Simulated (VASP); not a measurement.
# SiS2 in VASP: single point with PBE

Aim: the single point of SiS2 with PBE.

Everything below comes from runs of VASP 6.6.1. Logs are shortened: lines on timing, memory, paths and dates and some standing lists are left out, and cuts for length are marked.

## (1) The cell of the first run

The cell holds a slab with vacuum, 3 atoms: a = 3.288 Å, b = 3.288 Å, c = 28.983 Å, α = 90.00°, β = 90.00°, γ = 120.00°.

## (2) Single point, PBE

The input, INCAR:

```
  PREC = Accurate
  ENCUT = 400
  EDIFF = 1E-6
  ISMEAR = 0
  SIGMA = 0.01
  LREAL = F
  LASPH = T
  NELM = 120
  ALGO = Normal
  ISIF = 2
  LWAVE = F
  LCHARG = T
  LDIPOL = T
  IDIPOL = 3
  DIPOL = 0.5 0.5 0.311
  GGA = PE
  LELF = T
  LVHAR = T
  LVACPOTAV = T
  NBANDS = 15
  GGA_COMPAT = F
  NELMDL = -8
```

The input, KPOINTS:

```
regular mesh
0
Gamma
  12 12 1
```

The input, POSCAR:

```
SiS2
1.0
    3.2881834445      0.0000000000      0.0000000000
   -1.6440917222      2.8476503952      0.0000000000
    0.0000000000      0.0000000000     28.9831125280
Si S
1 2
Direct
    0.0000000000      0.0000000000      0.3105256549
    0.3333333333      0.6666666667      0.3557662756
    0.6666666667      0.3333333333      0.2652850343
```

Potentials or basis: VASP PAW PBE potentials, release 64 (Si, S).

The run is started by

```console
$ cat potpaw_PBE.64/Si/POTCAR potpaw_PBE.64/S/POTCAR > POTCAR
$ mpirun -np 1 vasp_std > vasp.out
```

OUTCAR:

```text
PREC = Accurate
   ENCUT = 400
   EDIFF = 1E-6
   ISMEAR = 0
   LREAL = F
   LASPH = T
   NELM = 120
   ISIF = 2
   GGA = PE
   NELMDL = -8

 ion  position               nearest neighbor table
   1  0.000  0.000  0.311-   3 2.31   3 2.31   3 2.31   2 2.31   2 2.31   2 2.31
   2  0.333  0.667  0.356-   1 2.31   1 2.31   1 2.31
   3  0.667  0.333  0.265-   1 2.31   1 2.31   1 2.31

  LATTYP: Found a hexagonal cell.
 ALAT       =     3.2881834445
 C/A-ratio  =     8.8143234759

  Lattice vectors:

 A1 = (   3.2881834445,   0.0000000000,   0.0000000000)
 A2 = (  -1.6440917222,   2.8476503952,   0.0000000000)
 A3 = (   0.0000000000,   0.0000000000,  28.9831125280)

Analysis of symmetry for initial positions (statically):
=====================================================================
 Subroutine PRICEL returns:
 Original cell was already a primitive cell.

 Routine SETGRP: Setting up the symmetry group for a
 hexagonal supercell.

 Subroutine GETGRP returns: Found 12 space group operations
 (whereof  6 operations were pure point group operations)
 out of a pool of 24 trial point group operations.

The static configuration has the point symmetry C_3v.
 The point group associated with its full space group is D_3d.

Analysis of symmetry for dynamics (positions and initial velocities):
=====================================================================
 Subroutine PRICEL returns:
 Original cell was already a primitive cell.

 Routine SETGRP: Setting up the symmetry group for a
 hexagonal supercell.

 Subroutine GETGRP returns: Found 12 space group operations
 (whereof  6 operations were pure point group operations)
 out of a pool of 24 trial point group operations.

The dynamic configuration has the point symmetry C_3v.
 The point group associated with its full space group is D_3d.

 Subroutine INISYM returns: Found 12 space group operations
 (whereof  6 operations are pure point group operations),
 and found     1 'primitive' translations

----------------------------------------------------------------------------------------

                                     Primitive cell

  volume of cell :     271.3862

  direct lattice vectors                    reciprocal lattice vectors
     3.288183444  0.000000000  0.000000000     0.304119286  0.175583351  0.000000000
    -1.644091722  2.847650395  0.000000000     0.000000000  0.351166703  0.000000000
     0.000000000  0.000000000 28.983112528     0.000000000  0.000000000  0.034502851

  length of vectors
     3.288183444  3.288183444 28.983112528     0.351166703  0.351166703  0.034502851

  position of ions in fractional coordinates (direct lattice)
     0.000000000  0.000000000  0.310525655
     0.333333333  0.666666667  0.355766276
     0.666666667  0.333333333  0.265285034

  ion indices of the primitive-cell ions
   primitive index   ion index
                 1           1
                 2           2
                 3           3

----------------------------------------------------------------------------------------

 KPOINTS: regular mesh

Automatic generation of k-mesh.
 Grid dimensions read from file:
 generate k-points for:   12   12    1

 Generating k-lattice:

  Cartesian coordinates                     Fractional coordinates (reciprocal lattice)
     0.025343274  0.014631946  0.000000000     0.083333333  0.000000000  0.000000000
     0.000000000  0.029263892  0.000000000     0.000000000  0.083333333  0.000000000
     0.000000000  0.000000000  0.034502851     0.000000000  0.000000000  1.000000000

  Length of vectors
     0.029263892  0.029263892  0.034502851

  Shift w.r.t. Gamma in fractional coordinates (k-lattice)
     0.000000000  0.000000000  0.000000000

 Subroutine IBZKPT returns following result:
 ===========================================

 Found     19 irreducible k-points:

 Following reciprocal coordinates:
            Coordinates               Weight
  0.000000  0.000000  0.000000      1.000000
  0.083333  0.000000  0.000000      6.000000
  0.166667 -0.000000  0.000000      6.000000
  0.250000  0.000000  0.000000      6.000000
  0.333333  0.000000  0.000000      6.000000
  0.416667 -0.000000  0.000000      6.000000
[... 11 lines left out ...]
  0.333333  0.250000  0.000000     12.000000
  0.333333  0.333333  0.000000      2.000000
   k-points           NKPTS =     19   k-points in BZ     NKDIM =     19   number of bands    NBANDS=     15
   number of dos      NEDOS =    301   number of ions     NIONS =      3
   total plane-waves  NPLWV = 110592
   dimension x,y,z NGX =    24 NGY =   24 NGZ =  192
   dimension x,y,z NGXF=    48 NGYF=   48 NGZF=  384
   ions per type =               1   2
   NGX,Y,Z   is equivalent  to a cutoff of  12.13, 12.13, 11.01 a.u.
   NGXF,Y,Z  is equivalent  to a cutoff of  24.27, 24.27, 22.03 a.u.
 SYSTEM =  unknown system
   PREC   = accura    normal or accurate (medium, high low for compatibility)
   ISTART =      0    job   : 0-new  1-cont  2-samecut
   ICHARG =      2    charge: 1-file 2-atom 10-const
   ISPIN  =      1    spin polarized calculation?
   LNONCOLLINEAR =      F non collinear calculations
   LSORBIT =      F    spin-orbit coupling
   LASPH  =      T    aspherical Exc in radial PAW
   ENCUT  =  400.0 eV  29.40 Ry    5.42 a.u.   5.36  5.36 47.26*2*pi/ulx,y,z
   NELM   =    120;   NELMIN=  2; NELMDL= -8     # of ELM steps
   EDIFF  = 0.1E-05   stopping-criterion for ELM
   LREAL  =      F    real-space projection
   EDIFFG = 0.1E-04   stopping-criterion for IOM
   NSW    =      0    number of steps for IOM
   IBRION =     -1    ionic relax: 0-MD 1-quasi-New 2-CG
   NFREE  =      0    steps in history (QN), initial steepest desc. (CG)
   ISIF   =      2    stress and relaxation
   ISYM   =      2    0-nonsym 1-usesym 2-fastsym
   POTIM  = 0.5000    time-step for ionic-motion
   TEBEG  =    0.0;   TEEND  =   0.0 temperature during run
   PSTRESS=    0.0 pullay stress
   NELECT =      16.0000    total number of electrons
   NUPDOWN=      -1.0000    fix difference up-down
   EMIN   =  10.00;   EMAX   =-10.00  energy-range for DOS
   EFERMI =   0.00;   METHOD = LEGACY
   ISMEAR =     0;   SIGMA  =   0.01  broadening in eV -4-tet -1-fermi 0-gaus
   EFERMI_NEDOS =   21; number of points for ismear=-14 and -15
   IALGO  =     38    algorithm
   IMIX   =      4    mixing-type and parameters
     AMIX     =   0.40;   BMIX     =  1.00
     AMIX_MAG =   1.60;   BMIX_MAG =  1.00
  volume/ion in A,a.u.               =      90.46       610.47
  Fermi-wavevector in a.u.,A,eV,Ry     =   0.637165  1.204068  5.523691  0.405980
  Thomas-Fermi vector in A             =   1.702080
   LORBIT       =      0    0 simple, 1 ext, 2 COOP (PROOUT), +10 PAW based schemes
   GGA     = PE    functional components
   LHFCALC =     F    Hartree Fock is set to
   AEXX    =    0.0000 exact exchange contribution
   IVDW    =     0    specifies the selected vdW correction
   LEPSILON=     F    determine dielectric tensor
   LRPA    =     F    only Hartree local field effects (RPA)
 non-spin polarized calculation
 Gauss-broadening in eV      SIGMA  =   0.01
  energy-cutoff  :      400.00
  volume of cell :      271.39
 maximum number of plane-waves:      5003
 NGX is ok and might be reduce to    24
   NGX = 11   NGY = 11   NGZ = 95

 dipolmoment           0.000000      0.000000     -0.000008 electrons x Angstroem

 number of electron      15.9999997 magnetization

 dipolmoment           0.000000      0.000000      0.000001 electrons x Angstroem

 Free energy of the ion-electron system (eV)
  ---------------------------------------------------
  ext. energy  EPLUGINS =         0.00000000
  ---------------------------------------------------
  free energy    TOTEN  =       -15.31628814 eV

  energy without entropy =      -15.31628814  energy(sigma->0) =      -15.31628814

 E-fermi :  -4.0986     XC(G=0):  -2.3118

 val. band max:       -4.1639904343   @ k =   0.1667  -0.0000   0.0000
 cond. band min:      -2.7271700102   @ k =   0.5000   0.0000   0.0000
 fundamental gap:      1.4368204242
 Fermi energy:        -4.0986466563

 k-point     1 :       0.0000    0.0000    0.0000
  band No.  band energies     occupation
      1     -19.4489      2.00000
      2     -16.7897      2.00000
      3      -9.5593      2.00000
      4      -5.2509      2.00000
      5      -4.6163      2.00000
      6      -4.6163      2.00000
      7      -4.5440      2.00000
      8      -4.5440      2.00000
      9      -0.1824      0.00000
     10       0.4323      0.00000
     11       1.0938      0.00000
     12       1.0938      0.00000
     13       1.7184      0.00000
     14       1.9641      0.00000
     15       2.3618      0.00000

 k-point     2 :       0.0833    0.0000    0.0000
  band No.  band energies     occupation
      1     -19.3449      2.00000
      2     -16.7168      2.00000
      3      -9.5105      2.00000
      4      -5.6902      2.00000
      5      -5.1803      2.00000
      6      -5.1608      2.00000
      7      -4.7443      2.00000
      8      -4.2193      2.00000
      9       0.0825      0.00000
     10       0.8137      0.00000
     11       1.2340      0.00000
     12       1.2984      0.00000
     13       2.0086      0.00000
     14       2.0577      0.00000
     15       2.4982      0.00000
[... 275 lines left out ...]
      3     -12.0907      2.00000
      4      -9.3880      2.00000
      5      -8.7924      2.00000
      6      -7.8757      2.00000
      7      -5.4916      2.00000
      8      -4.9224      2.00000
      9      -0.8866      0.00000
     10       1.9858      0.00000
     11       2.8780      0.00000
     12       3.4550      0.00000
     13       3.7600      0.00000
     14       5.1283      0.00000
     15       5.8321      0.00000

 k-point    19 :       0.3333    0.3333    0.0000
  band No.  band energies     occupation
      1     -15.9613      2.00000
      2     -15.9613      2.00000
      3     -12.2903      2.00000
      4      -9.0018      2.00000
      5      -9.0018      2.00000
      6      -8.5044      2.00000
      7      -5.1788      2.00000
      8      -5.1788      2.00000
      9      -0.9023      0.00000
     10       2.5042      0.00000
     11       2.5042      0.00000
     12       3.8186      0.00000
     13       4.8837      0.00000
     14       5.3360      0.00000
     15       5.3360      0.00000

------------------------ aborting loop because EDIFF is reached ----------------------------------------

  FORCE on cell =-STRESS in cart. coord.  units (eV):
  Direction    XX          YY          ZZ          XY          YZ          ZX
  --------------------------------------------------------------------------------------
  -------------------------------------------------------------------------------------
  Total        0.4108385      0.4108385      0.5702429      0.0000000      0.0000000     -0.0000000
  in kB        2.4254592      2.4254592      3.3665317      0.0000000      0.0000000     -0.0000000
  external PRESSURE =       2.7391500 kB  Pullay stress =       0.0000000 kB

 VOLUME and BASIS-vectors are now :
 -----------------------------------------------------------------------------
  energy-cutoff  :      400.00
  volume of cell :      271.39
      direct lattice vectors                 reciprocal lattice vectors
     3.288183444  0.000000000  0.000000000     0.304119286  0.175583351  0.000000000
    -1.644091722  2.847650395  0.000000000     0.000000000  0.351166703  0.000000000
     0.000000000  0.000000000 28.983112528     0.000000000  0.000000000  0.034502851

 POSITION                                       TOTAL-FORCE (eV/Angst)
 -----------------------------------------------------------------------------------
      0.00000      0.00000      9.00000        -0.000000     -0.000000      0.000000
     -0.00000      1.89843     10.31121         0.000000     -0.000000      0.224587
      1.64409      0.94922      7.68879         0.000000      0.000000     -0.224587
 -----------------------------------------------------------------------------------
    total drift:                                0.000000      0.000000     -0.000028

  FREE ENERGIE OF THE ION-ELECTRON SYSTEM (eV)
  ---------------------------------------------------
  free  energy   TOTEN  =       -15.3162881395 eV

  energy  without entropy=      -15.3162881395  energy(sigma->0) =      -15.31628814

 vacuum level on the upper side and lower side of the slab         2.307         2.307
```

Run time: 3.2 min. Hardware: 1 thread of Intel Xeon 8481C, shared host; peak memory 0.32 GiB.

What came out:

- Free energy: -15.3163 eV
- Largest force: 0.225 eV/Å
- Band gap on the k mesh: 1.44 eV (least direct gap 2.02 eV)

Forces in eV/Å, atoms in the order of the input:
```
Si   0.000  0.000  0.000
S    0.000  0.000  0.225
S    0.000  0.000 -0.225
```
